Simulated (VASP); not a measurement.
# Ga16HN16 (a cell with a defect) in VASP: further runs, part 2 of 2

VASP 6.6.1. Earlier steps stand in the parts before.

### 3 Single point, PBE

Contents of INCAR:

```
SYSTEM = Ga16HN16
PREC = Accurate ; ENCUT = 520
EDIFF = 1E-6 ; ISMEAR = 0
SIGMA = 0.01 ; LREAL = Auto
LASPH = .TRUE. ; NELM = 120
ALGO = Normal ; ISIF = 2
LWAVE = .FALSE. ; LCHARG = .FALSE.
GGA = PE ; NELECT = 288.0
NBANDS = 166 ; GGA_COMPAT = .FALSE.
ISYM = -1
```

Contents of KPOINTS:

```
explicit points
1
Reciprocal
  0.25000000   0.25000000   0.25000000 1
```

Contents of POSCAR:

```
Ga16HN16
1.0
    6.4372426918      0.0000000000      0.0000000000
   -3.2186213459      5.5748157015      0.0000000000
    0.0000000000      0.0000000000     10.4870679887
Ga N H
16 16 1
Direct
    0.3333333333      0.1666666667      0.2495684300
    0.1666666667      0.3333333333      0.4995684300
    0.3333333333      0.1666666667      0.7495684300
    0.1666666667      0.3333333333      0.9995684300
    0.3333333333      0.6666666667      0.2495684300
    0.1666666667      0.8333333333      0.4995684300
    0.3333333333      0.6666666667      0.7495684300
    0.1666666667      0.8333333333      0.9995684300
    0.8333333333      0.1666666667      0.2495684300
    0.6666666667      0.3333333333      0.4995684300
    0.8333333333      0.1666666667      0.7495684300
    0.6666666667      0.3333333333      0.9995684300
    0.8333333333      0.6666666667      0.2495684300
    0.6666666667      0.8333333333      0.4995684300
    0.8333333333      0.6666666667      0.7495684300
    0.6666666667      0.8333333333      0.9995684300
    0.3333333333      0.1666666667      0.4379315700
    0.1666666667      0.3333333333      0.1879315700
    0.3333333333      0.1666666667      0.9379315700
    0.1666666667      0.3333333333      0.6879315700
    0.3333333333      0.6666666667      0.4379315700
    0.1666666667      0.8333333333      0.1879315700
    0.3333333333      0.6666666667      0.9379315700
    0.1666666667      0.8333333333      0.6879315700
    0.8333333333      0.1666666667      0.4379315700
    0.6666666667      0.3333333333      0.1879315700
    0.8333333333      0.1666666667      0.9379315700
    0.6666666667      0.3333333333      0.6879315700
    0.8333333333      0.6666666667      0.4379315700
    0.6666666667      0.8333333333      0.1879315700
    0.8333333333      0.6666666667      0.9379315700
    0.6666666667      0.8333333333      0.6879315700
    0.0000000000      0.0000000000      0.0937500000
```

Potentials or basis: VASP PAW PBE potentials, release 64 (Ga_d, N, H).

Started as:

```console
cat potpaw_PBE.64/Ga_d/POTCAR potpaw_PBE.64/N/POTCAR potpaw_PBE.64/H/POTCAR > POTCAR
mpirun -np 1 vasp_std > vasp.out
```

OUTCAR:

```text
SYSTEM = Ga16HN16
   PREC = Accurate
   ENCUT = 520
   EDIFF = 1E-6
   ISMEAR = 0
   LREAL = Auto
   LASPH = .TRUE.
   NELM = 120
   ISIF = 2
   GGA = PE
   NELECT = 288.0
   ISYM = -1

 ion  position               nearest neighbor table
   1  0.333  0.167  0.250-  18 1.97  26 1.97  22 1.97  17 1.98
   2  0.167  0.333  0.500-  17 1.97  25 1.97  21 1.97  20 1.98
   3  0.333  0.167  0.750-  20 1.97  28 1.97  24 1.97  19 1.98
   4  0.167  0.333  1.000-  19 1.97  27 1.97  23 1.97  18 1.98
   5  0.333  0.667  0.250-  22 1.97  30 1.97  18 1.97  21 1.98
   6  0.167  0.833  0.500-  21 1.97  29 1.97  17 1.97  24 1.98
[... 24 lines left out ...]
  31  0.833  0.667  0.938-  16 1.97   8 1.97  12 1.97  15 1.98
  32  0.667  0.833  0.688-  15 1.97   7 1.97  11 1.97  14 1.98
  33  0.000  0.000  0.094-

IMPORTANT INFORMATION: All symmetrisations will be switched off!
NOSYMM: (Re-)initialisation of all symmetry stuff for point group C_1.

----------------------------------------------------------------------------------------

                                     Primitive cell

  volume of cell :     376.3436
[... 166 lines left out ...]
  band No.  band energies     occupation
      1     -10.6944      2.00000
      2     -10.4638      2.00000
      3     -10.3439      2.00000
      4     -10.1833      2.00000
      5     -10.0545      2.00000
      6     -10.0060      2.00000
[... 148 lines left out ...]
    155      10.8779      0.00000
    156      11.0497      0.00000
 [bands above 156 left out]

------------------------ aborting loop because EDIFF is reached ----------------------------------------

  FORCE on cell =-STRESS in cart. coord.  units (eV):
  Direction    XX          YY          ZZ          XY          YZ          ZX
  --------------------------------------------------------------------------------------
  -------------------------------------------------------------------------------------
  Total      -10.1680197    -16.1350053     -4.7058818     -5.0543148      0.2010547     -0.0780691
  in kB      -43.2874978    -68.6902684    -20.0339744    -21.5173306      0.8559339     -0.3323575
  external PRESSURE =     -44.0039135 kB  Pullay stress =       0.0000000 kB

 VOLUME and BASIS-vectors are now :
 -----------------------------------------------------------------------------
  energy-cutoff  :      520.00
  volume of cell :      376.34
      direct lattice vectors                 reciprocal lattice vectors
     6.437242692  0.000000000  0.000000000     0.155346015  0.089689064  0.000000000
    -3.218621346  5.574815702  0.000000000     0.000000000  0.179378127  0.000000000
     0.000000000  0.000000000 10.487067989     0.000000000  0.000000000  0.095355537

 POSITION                                       TOTAL-FORCE (eV/Angst)
 -----------------------------------------------------------------------------------
      1.60931      0.92914      2.61724         0.638171      0.276662      0.767380
      0.00000      1.85827      5.23901        -0.061829     -0.169518      0.116506
      1.60931      0.92914      7.86078        -0.040805     -0.091705     -0.474644
      0.00000      1.85827     10.48254        -0.048793      0.474805     -0.798183
     -0.00000      3.71654      2.61724        -0.037865      0.018325      0.687263
     -1.60931      4.64568      5.23901        -0.186218      0.101112      0.131568
[... 25 lines left out ...]
      1.60931      4.64568      7.21439        -0.040232     -0.012467      0.203361
      0.00000      0.00000      0.98316        -0.029239      0.028806      0.556048
 -----------------------------------------------------------------------------------
    total drift:                               -0.000331     -0.000115      0.014061

  FREE ENERGIE OF THE ION-ELECTRON SYSTEM (eV)
  ---------------------------------------------------
  free  energy   TOTEN  =      -204.3694090908 eV

  energy  without entropy=     -204.3694090908  energy(sigma->0) =     -204.36940909
```

OSZICAR:

```text
N       E                     dE             d eps       ncg     rms          rms(c)
DAV:   1     0.503729207864E+04    0.50373E+04   -0.10841E+05   346   0.322E+03
DAV:   2     0.115489133841E+04   -0.38824E+04   -0.36873E+04   332   0.948E+02
DAV:   3    -0.386403314733E+02   -0.11935E+04   -0.11202E+04   388   0.321E+02
[... 12 lines left out ...]
DAV:  16    -0.204369407728E+03   -0.24870E-05   -0.93182E-05   440   0.121E-01    0.216E-02
DAV:  17    -0.204369407916E+03   -0.18789E-06   -0.35945E-05   504   0.589E-02    0.145E-02
DAV:  18    -0.204369408093E+03   -0.17705E-06   -0.20804E-05   456   0.491E-02    0.483E-03
DAV:  19    -0.204369409061E+03   -0.96745E-06   -0.16097E-05   360   0.329E-02    0.325E-03
DAV:  20    -0.204369409091E+03   -0.29904E-07   -0.28254E-06   280   0.152E-02
   1 F= -.20436941E+03 E0= -.20436941E+03  d E =-.729122E-14
```

stdout:

```text
POSCAR found type information on POSCAR GaN H
 POSCAR found :  3 types and      33 ions
 scaLAPACK will be used
 LDA part: xc-table for (Slater+PW92), standard interpolation
 POSCAR, INCAR and KPOINTS ok, starting setup
 FFT: planning ... GRIDC
 FFT: planning ... GRID_SOFT
 FFT: planning ... GRID
 WAVECAR not read
 entering main loop
 the old and the new charge density differ
 old charge density:   289.00000 new  287.99997
    0.293E+01
```

Wall time 3.8 min (1 thread of Intel Xeon 8259CL, shared host); peak memory 0.45 GiB.

Results:

* Free energy: -204.3694 eV
* Largest force: 1.060 eV/Å

Forces on the atoms (eV/Å):
```
Ga   0.638  0.277  0.767
Ga  -0.062 -0.170  0.117
Ga  -0.041 -0.092 -0.475
Ga  -0.049  0.475 -0.798
Ga  -0.038  0.018  0.687
Ga  -0.186  0.101  0.132
Ga   0.014 -0.033 -0.417
Ga   0.330 -0.173 -0.754
Ga  -0.572  0.312  0.823
Ga  -0.048  0.022 -0.049
Ga   0.123 -0.071 -0.473
Ga  -0.037  0.019  0.052
Ga   0.081 -0.715  0.779
Ga   0.114  0.119  0.083
Ga   0.076  0.053 -0.504
Ga  -0.463 -0.201 -0.797
N   -0.015  0.003 -0.209
N    0.162 -0.507 -0.195
N    0.076  0.060  0.252
N    0.003  0.033  0.188
N   -0.052  0.055 -0.566
N   -0.473  0.283 -0.098
N    0.033 -0.021  0.495
N    0.015 -0.007  0.193
N    0.036 -0.016 -0.217
N    0.012  0.012 -0.129
N   -0.049  0.019  0.262
N    0.005  0.013  0.310
N   -0.005  0.036 -0.215
N    0.494  0.157 -0.246
N   -0.053 -0.078  0.244
N   -0.040 -0.012  0.203
H   -0.029  0.029  0.556
```

Caveat: the cell carries a net charge on a neutralising background, which shifts energy and pressure; the cell is charged against a uniform background, so pressure and absolute levels hang on convention.

### 4 Single point, PBE, collinear spin

Contents of INCAR:

```
  PREC = Accurate
  ENCUT = 520
  EDIFF = 1E-6
  ISMEAR = 0
  SIGMA = 0.01
  LREAL = Auto
  LASPH = T
  NELM = 200
  ALGO = Normal
  ISIF = 2
  LWAVE = F
  LCHARG = T
  ISPIN = 2
  MAGMOM = 0 0 0 0 0.02 0 0 0 0 0 0 0 0 0 0 0 0 0.08 0.05 0 0.01 0.06 0.01 0 0 0 0.03 0.01 0 0.08 0.05 0 0.55
  LORBIT = 11
  NUPDOWN = 1.0
  GGA = PE
  LELF = T
  LVHAR = T
  NBANDS = 170
  GGA_COMPAT = F
  ISYM = -1
```

KPOINTS is that of step 3.

Contents of POSCAR:

```
Ga16HN16
1.0
    6.4372426900      0.0000000000      0.0000000000
   -3.2186213500      5.5748157000      0.0000000000
    0.0000000000      0.0000000000     10.4870679900
Ga N H
16 16 1
Direct
    0.3333333300      0.1666666700      0.2495684300
    0.1666666700      0.3333333300      0.4995684300
    0.3333333300      0.1666666700      0.7495684300
    0.1666666700      0.3333333300      0.9995684300
    0.3333333300      0.6666666700      0.2495684300
    0.1666666700      0.8333333300      0.4995684300
    0.3333333300      0.6666666700      0.7495684300
    0.1666666700      0.8333333300      0.9995684300
    0.8333333300      0.1666666700      0.2495684300
    0.6666666700      0.3333333300      0.4995684300
    0.8333333300      0.1666666700      0.7495684300
    0.6666666700      0.3333333300      0.9995684300
    0.8333333300      0.6666666700      0.2495684300
    0.6666666700      0.8333333300      0.4995684300
    0.8333333300      0.6666666700      0.7495684300
    0.6666666700      0.8333333300      0.9995684300
    0.3333333300      0.1666666700      0.4379315700
    0.1666666700      0.3333333300      0.1879315700
    0.3333333300      0.1666666700      0.9379315700
    0.1666666700      0.3333333300      0.6879315700
    0.3333333300      0.6666666700      0.4379315700
    0.1666666700      0.8333333300      0.1879315700
    0.3333333300      0.6666666700      0.9379315700
    0.1666666700      0.8333333300      0.6879315700
    0.8333333300      0.1666666700      0.4379315700
    0.6666666700      0.3333333300      0.1879315700
    0.8333333300      0.1666666700      0.9379315700
    0.6666666700      0.3333333300      0.6879315700
    0.8333333300      0.6666666700      0.4379315700
    0.6666666700      0.8333333300      0.1879315700
    0.8333333300      0.6666666700      0.9379315700
    0.6666666700      0.8333333300      0.6879315700
    0.0000000000      0.0000000000      0.0937500000
```

Started as:

```console
cat potpaw_PBE.64/Ga_d/POTCAR potpaw_PBE.64/N/POTCAR potpaw_PBE.64/H/POTCAR > POTCAR
mpirun -np 1 vasp_std > vasp.out
```

Run time: 7.1 min. Hardware: 1 thread of Intel Xeon 8259CL, shared host; peak memory 0.62 GiB.

Results (log left out):

```
Free energy                                           : -198.9098 eV
Pressure                                              : 0.4 GPa
Largest force                                         : 0.669 eV/Å
Net moment                                            : 1.00 μB per cell
Site moments                                          : Ga -0.00, +0.00, +0.05 (each value once); N -0.00, +0.07, +0.04, +0.00, +0.01, +0.05, +0.03 (each value once); H +0.29 μB
Valence electrons inside the program's atomic spheres : Ga 11.81, 11.82 (each value once); N 3.71, 3.72 (each value once); H 0.48
```

Forces in eV/Å, atoms in the order of the input:
```
Ga   0.166  0.009  0.031
Ga  -0.056  0.028 -0.022
Ga   0.083 -0.025  0.006
Ga  -0.038 -0.209 -0.193
Ga   0.038 -0.026  0.100
Ga  -0.055  0.026 -0.023
Ga   0.046 -0.033 -0.066
Ga  -0.270  0.149 -0.189
Ga  -0.074  0.035  0.056
Ga  -0.058  0.025 -0.008
Ga   0.021 -0.016  0.000
Ga  -0.051  0.025 -0.218
Ga   0.069 -0.157  0.029
Ga  -0.059  0.029 -0.022
Ga   0.058 -0.068  0.011
Ga   0.161  0.129 -0.194
N   -0.005  0.001  0.014
N   -0.045  0.481  0.462
N    0.305  0.148 -0.237
N   -0.002  0.014  0.032
N    0.026 -0.011  0.040
N    0.378 -0.218  0.397
N    0.010  0.000  0.104
N    0.007  0.003  0.025
N    0.016 -0.004  0.015
N   -0.002  0.007  0.089
N   -0.296  0.183 -0.176
N   -0.001  0.006 -0.037
N    0.004  0.012  0.016
N   -0.430 -0.192  0.470
N    0.028 -0.337 -0.238
N   -0.003  0.005  0.032
H    0.029 -0.019 -0.309
```

Stress tensor (GPa, compression positive):
```
 0.57 -2.31 -0.03
-2.31 -2.10  0.03
-0.03  0.03  2.60
```

Caveat: the total moment is fixed, so each spin has its own Fermi level and the state may be an excited one.
